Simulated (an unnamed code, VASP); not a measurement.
**H2Os3: VASP beside the unnamed code**

```xyz
5
Lattice="4.2625 0.0000 0.0000 -2.1313 3.6914 0.0000 0.0000 0.0000 3.3713" Properties=species:S:1:pos:R:3 pbc="T T T"
H     0.0000    2.4610    1.6856
H     2.1313    1.2305    1.6856
Os    0.0000    0.0000    1.6856
Os    0.0000    2.4610    0.0000
Os    2.1313    1.2305    0.0000
```

Alike in both runs: task single point; functional PBE; k mesh 6 × 6 × 6; occupations gaussian, width 0.1 eV; collinear spin.

```csv
,VASP,unnamed code
version,VASP 6.6.1,unnamed code
potentials or method,"VASP PAW PBE potentials, release 64 (H, Os)","scalar-relativistic, plane waves, PAW"
plane-wave cutoff (eV),520,420
valence electrons in the cell,26,50
```

|  | VASP | unnamed code | unnamed code less VASP |
| --- | --- | --- | --- |
| gap on the k mesh at the Fermi level (eV) | none | none | - |
| pressure (GPa) | 0.2 | 0.2 | +0.03 |
| traceless stress, the component that is largest in VASP (GPa) | 1.18 | 0.81 | -0.369 |
| net moment per atom (μB) | 0.00 | 0.09 | +0.086 |
| size of the moment on the site where the two differ most (μB) | 0.00 | 0.36 | +0.356 |

Site moments also hang on the region over which each program counts them. A gap of «none» marks a metal or a gap that the smearing closes. VASP's potentials hold 26 valence electrons a cell and the unnamed code's 50, so a difference there can come from the potentials and not from the codes.

Spin-orbit coupling is off throughout.

Run times:

|  | VASP | unnamed code |
| --- | --- | --- |
| wall time | not given | 3.9 s |
| run on | 1 core | 1 thread |
| processor | Intel Xeon 6975P-C (Granite Rapids) | Intel Xeon Platinum 8559C (Emerald Rapids) |
| launch command | `mpirun -np 1 vasp_std > vasp.out` | `dft run input.yaml --threads 1 --pin off --max-ram 2560MiB --backend cpu --events-out ev --progress --plain --runs-dir out` |

Each run was timed once on a shared host, so it is rough. A run may also have computed things that aren't shown. The unnamed code was a development build.
